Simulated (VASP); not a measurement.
# Ga (Fm-3m) in VASP: single point with PBEsol

Aim: the single point of Ga with PBEsol.

Program: VASP 6.6.1. These are calculated values, not measurements. Logs are shortened: lines on timing, memory, paths and dates and some standing lists are left out, and cuts for length are marked.

## (1) The cell of the first run

Symmetry: Fm-3m, No. 225, cubic system. Conventional cell: a = 7.381 Å, b = 7.381 Å, c = 7.381 Å, α = 90.00°, β = 90.00°, γ = 90.00°.

This isn't the form of Ga at room conditions, which is orthorhombic.

## (2) Single point, PBEsol

The input, INCAR:

```
  PREC = Accurate
  ENCUT = 500
  EDIFF = 1E-6
  ISMEAR = -1
  SIGMA = 0.1
  LREAL = F
  LASPH = T
  NELM = 120
  ALGO = Normal
  ISIF = 2
  LWAVE = F
  LCHARG = T
  GGA = PS
  LELF = T
  LVHAR = T
  NBANDS = 12
  GGA_COMPAT = F
```

The input, KPOINTS:

```
regular mesh
0
Gamma
  6 6 6
```

The input, POSCAR:

```
Ga
1.0
    0.0000000000      3.6903230000      3.6903230000
    3.6903230000      0.0000000000      3.6903230000
    3.6903230000      3.6903230000      0.0000000000
Ga
1
Direct
    0.0000000000      0.0000000000      0.0000000000
```

Potentials or basis: VASP PAW PBE potentials, release 64 (Ga_d).

On the command line:

```console
cat potpaw_PBE.64/Ga_d/POTCAR > POTCAR
mpirun -np 1 vasp_std > vasp.out
```

OUTCAR:

```text
PREC = Accurate
   ENCUT = 500
   EDIFF = 1E-6
   ISMEAR = -1
   LREAL = F
   LASPH = T
   NELM = 120
   ISIF = 2
   GGA = PS

 ion  position               nearest neighbor table
   1  0.000  0.000  0.000-

  LATTYP: Found a face centered cubic cell.
 ALAT       =     7.3806460000

  Lattice vectors:

 A1 = (   0.0000000000,   3.6903230000,   3.6903230000)
 A2 = (   3.6903230000,   0.0000000000,   3.6903230000)
 A3 = (   3.6903230000,   3.6903230000,   0.0000000000)

Analysis of symmetry for initial positions (statically):
=====================================================================
 Subroutine PRICEL returns:
 Original cell was already a primitive cell.

 Routine SETGRP: Setting up the symmetry group for a
 face centered cubic supercell.

 Subroutine GETGRP returns: Found 48 space group operations
 (whereof 48 operations were pure point group operations)
 out of a pool of 48 trial point group operations.

The static configuration has the point symmetry O_h .

Analysis of symmetry for dynamics (positions and initial velocities):
=====================================================================
 Subroutine PRICEL returns:
 Original cell was already a primitive cell.

 Routine SETGRP: Setting up the symmetry group for a
 face centered cubic supercell.

 Subroutine GETGRP returns: Found 48 space group operations
 (whereof 48 operations were pure point group operations)
 out of a pool of 48 trial point group operations.

The dynamic configuration has the point symmetry O_h .

 Subroutine INISYM returns: Found 48 space group operations
 (whereof 48 operations are pure point group operations),
 and found     1 'primitive' translations

----------------------------------------------------------------------------------------

                                     Primitive cell

  volume of cell :     100.5132

  direct lattice vectors                    reciprocal lattice vectors
     0.000000000  3.690323000  3.690323000    -0.135489495  0.135489495  0.135489495
     3.690323000  0.000000000  3.690323000     0.135489495 -0.135489495  0.135489495
     3.690323000  3.690323000  0.000000000     0.135489495  0.135489495 -0.135489495

  length of vectors
     5.218904836  5.218904836  5.218904836     0.234674689  0.234674689  0.234674689

  position of ions in fractional coordinates (direct lattice)
     0.000000000  0.000000000  0.000000000

  ion indices of the primitive-cell ions
   primitive index   ion index
                 1           1

----------------------------------------------------------------------------------------

 KPOINTS: regular mesh

Automatic generation of k-mesh.
 Grid dimensions read from file:
 generate k-points for:    6    6    6

 Generating k-lattice:

  Cartesian coordinates                     Fractional coordinates (reciprocal lattice)
    -0.022581583  0.022581583  0.022581583     0.166666667  0.000000000  0.000000000
     0.022581583 -0.022581583  0.022581583     0.000000000  0.166666667  0.000000000
     0.022581583  0.022581583 -0.022581583     0.000000000  0.000000000  0.166666667

  Length of vectors
     0.039112448  0.039112448  0.039112448

  Shift w.r.t. Gamma in fractional coordinates (k-lattice)
     0.000000000  0.000000000  0.000000000

 Subroutine IBZKPT returns following result:
 ===========================================

 Found     16 irreducible k-points:

 Following reciprocal coordinates:
            Coordinates               Weight
  0.000000  0.000000  0.000000      1.000000
  0.166667  0.000000  0.000000      8.000000
  0.333333  0.000000  0.000000      8.000000
  0.500000  0.000000  0.000000      4.000000
  0.166667  0.166667  0.000000      6.000000
  0.333333  0.166667  0.000000     24.000000
[... 8 lines left out ...]
 -0.333333  0.333333  0.166667     24.000000
 -0.333333  0.500000  0.166667     12.000000
   k-points           NKPTS =     16   k-points in BZ     NKDIM =     16   number of bands    NBANDS=     12
   number of dos      NEDOS =    301   number of ions     NIONS =      1
   total plane-waves  NPLWV =  64000
   dimension x,y,z NGX =    40 NGY =   40 NGZ =   40
   dimension x,y,z NGXF=    80 NGYF=   80 NGZF=   80
   ions per type =               1
   NGX,Y,Z   is equivalent  to a cutoff of  12.74, 12.74, 12.74 a.u.
   NGXF,Y,Z  is equivalent  to a cutoff of  25.48, 25.48, 25.48 a.u.
 SYSTEM =  unknown system
   PREC   = accura    normal or accurate (medium, high low for compatibility)
   ISTART =      0    job   : 0-new  1-cont  2-samecut
   ICHARG =      2    charge: 1-file 2-atom 10-const
   ISPIN  =      1    spin polarized calculation?
   LNONCOLLINEAR =      F non collinear calculations
   LSORBIT =      F    spin-orbit coupling
   LASPH  =      T    aspherical Exc in radial PAW
   ENCUT  =  500.0 eV  36.75 Ry    6.06 a.u.   9.52  9.52  9.52*2*pi/ulx,y,z
   NELM   =    120;   NELMIN=  2; NELMDL= -5     # of ELM steps
   EDIFF  = 0.1E-05   stopping-criterion for ELM
   LREAL  =      F    real-space projection
   EDIFFG = 0.1E-04   stopping-criterion for IOM
   NSW    =      0    number of steps for IOM
   IBRION =     -1    ionic relax: 0-MD 1-quasi-New 2-CG
   NFREE  =      0    steps in history (QN), initial steepest desc. (CG)
   ISIF   =      2    stress and relaxation
   ISYM   =      2    0-nonsym 1-usesym 2-fastsym
   POTIM  = 0.5000    time-step for ionic-motion
   TEBEG  =    0.0;   TEEND  =   0.0 temperature during run
   PSTRESS=    0.0 pullay stress
   NELECT =      13.0000    total number of electrons
   NUPDOWN=      -1.0000    fix difference up-down
   EMIN   =  10.00;   EMAX   =-10.00  energy-range for DOS
   EFERMI =   0.00;   METHOD = LEGACY
   ISMEAR =    -1;   SIGMA  =   0.10  broadening in eV -4-tet -1-fermi 0-gaus
   EFERMI_NEDOS =   21; number of points for ismear=-14 and -15
   IALGO  =     38    algorithm
   IMIX   =      4    mixing-type and parameters
     AMIX     =   0.40;   BMIX     =  1.00
     AMIX_MAG =   1.60;   BMIX_MAG =  1.00
  volume/ion in A,a.u.               =     100.51       678.30
  Fermi-wavevector in a.u.,A,eV,Ry     =   0.827907  1.564517  9.325842  0.685430
  Thomas-Fermi vector in A             =   1.940192
   LORBIT       =      0    0 simple, 1 ext, 2 COOP (PROOUT), +10 PAW based schemes
   GGA     = PS    functional components
   LHFCALC =     F    Hartree Fock is set to
   AEXX    =    0.0000 exact exchange contribution
   IVDW    =     0    specifies the selected vdW correction
   LEPSILON=     F    determine dielectric tensor
   LRPA    =     F    only Hartree local field effects (RPA)
 non-spin polarized calculation
  energy-cutoff  :      500.00
  volume of cell :      100.51
 maximum number of plane-waves:      2637
 NGX is ok and might be reduce to    40
   NGX = 19   NGY = 19   NGZ = 19

 number of electron      13.0000010 magnetization

 Free energy of the ion-electron system (eV)
  ---------------------------------------------------
  ext. energy  EPLUGINS =         0.00000000
  ---------------------------------------------------
  free energy    TOTEN  =        -0.98010693 eV

  energy without entropy =       -0.88529112  energy(sigma->0) =       -0.93269902

 E-fermi :  -1.4332     XC(G=0):  -4.9926

 val. band max:       -1.4523127162   @ k =  -0.3333   0.3333   0.1667
 cond. band min:      -1.4158077220   @ k =   0.5000   0.3333   0.1667
 fundamental gap:      0.0365049942
 Fermi energy:        -1.4332469144

 k-point     1 :       0.0000    0.0000    0.0000
  band No.  band energies     occupation
      1     -17.4196      2.00000
      2     -17.4196      2.00000
      3     -17.4196      2.00000
      4     -17.4192      2.00000
      5     -17.4192      2.00000
      6      -7.4475      2.00000
      7       0.4569      0.00000
      8       0.4569      0.00000
      9       0.4569      0.00000
     10       1.4230      0.00000
     11       5.3243      0.00000
     12       5.3243      0.00000

 k-point     2 :       0.1667    0.0000    0.0000
  band No.  band energies     occupation
      1     -17.4195      2.00000
      2     -17.4195      2.00000
      3     -17.4195      2.00000
      4     -17.4191      2.00000
      5     -17.4191      2.00000
      6      -7.3654      2.00000
      7      -0.4949      0.00017
      8       0.3855      0.00000
      9       0.3855      0.00000
     10       2.2902      0.00000
     11       4.6789      0.00000
     12       5.4902      0.00000

 k-point     3 :       0.3333    0.0000    0.0000
  band No.  band energies     occupation
      1     -17.4195      2.00000
      2     -17.4195      2.00000
      3     -17.4194      2.00000
      4     -17.4188      2.00000
      5     -17.4188      2.00000
      6      -7.1840      2.00000
      7      -1.4955      1.30156
      8       0.2584      0.00000
      9       0.2584      0.00000
     10       2.6584      0.00000
     11       4.9810      0.00000
     12       5.1703      0.00000
[... 166 lines left out ...]
 k-point    15 :      -0.3333    0.3333    0.1667
  band No.  band energies     occupation
      1     -17.4194      2.00000
      2     -17.4193      2.00000
      3     -17.4190      2.00000
      4     -17.4189      2.00000
      5     -17.4186      2.00000
      6      -6.9931      2.00000
      7      -1.4523      1.09504
      8      -0.8897      0.00868
      9      -0.2711      0.00002
     10       3.5033      0.00000
     11       4.0781      0.00000
     12       5.1274      0.00000

 k-point    16 :      -0.3333    0.5000    0.1667
  band No.  band energies     occupation
      1     -17.4196      2.00000
      2     -17.4194      2.00000
      3     -17.4188      2.00000
      4     -17.4188      2.00000
      5     -17.4185      2.00000
      6      -6.9627      2.00000
      7      -1.4113      0.89094
      8      -0.8032      0.00366
      9      -0.5615      0.00033
     10       2.9773      0.00000
     11       3.9570      0.00000
     12       5.7024      0.00000

------------------------ aborting loop because EDIFF is reached ----------------------------------------

  FORCE on cell =-STRESS in cart. coord.  units (eV):
  Direction    XX          YY          ZZ          XY          YZ          ZX
  --------------------------------------------------------------------------------------
  -------------------------------------------------------------------------------------
  Total       -1.0233061     -1.0233061     -1.0233061      0.0000000      0.0000000     -0.0000000
  in kB      -16.3114672    -16.3114672    -16.3114672      0.0000000      0.0000000     -0.0000000
  external PRESSURE =     -16.3114672 kB  Pullay stress =       0.0000000 kB

 VOLUME and BASIS-vectors are now :
 -----------------------------------------------------------------------------
  energy-cutoff  :      500.00
  volume of cell :      100.51
      direct lattice vectors                 reciprocal lattice vectors
     0.000000000  3.690323000  3.690323000    -0.135489495  0.135489495  0.135489495
     3.690323000  0.000000000  3.690323000     0.135489495 -0.135489495  0.135489495
     3.690323000  3.690323000  0.000000000     0.135489495  0.135489495 -0.135489495

 POSITION                                       TOTAL-FORCE (eV/Angst)
 -----------------------------------------------------------------------------------
      0.00000      0.00000      0.00000         0.000000      0.000000      0.000000
 -----------------------------------------------------------------------------------
    total drift:                               -0.000000      0.000000     -0.000000

  FREE ENERGIE OF THE ION-ELECTRON SYSTEM (eV)
  ---------------------------------------------------
  free  energy   TOTEN  =        -0.9801069292 eV

  energy  without entropy=       -0.8852911168  energy(sigma->0) =       -0.93269902
```

Run time: 8.4 s. Hardware: 1 thread of Intel Xeon 6975P-C (Granite Rapids), shared host; peak memory 0.22 GiB.

What came out:

| Item | Value |
| --- | --- |
| Free energy | -0.9801 eV |
| Pressure | -1.6 GPa |
| Band gap on the k mesh | zero (an odd number of electrons rules out a gap without spin polarisation) |

Caveat: the PAW data sets were made with another functional, which shifts forces and pressure a little.
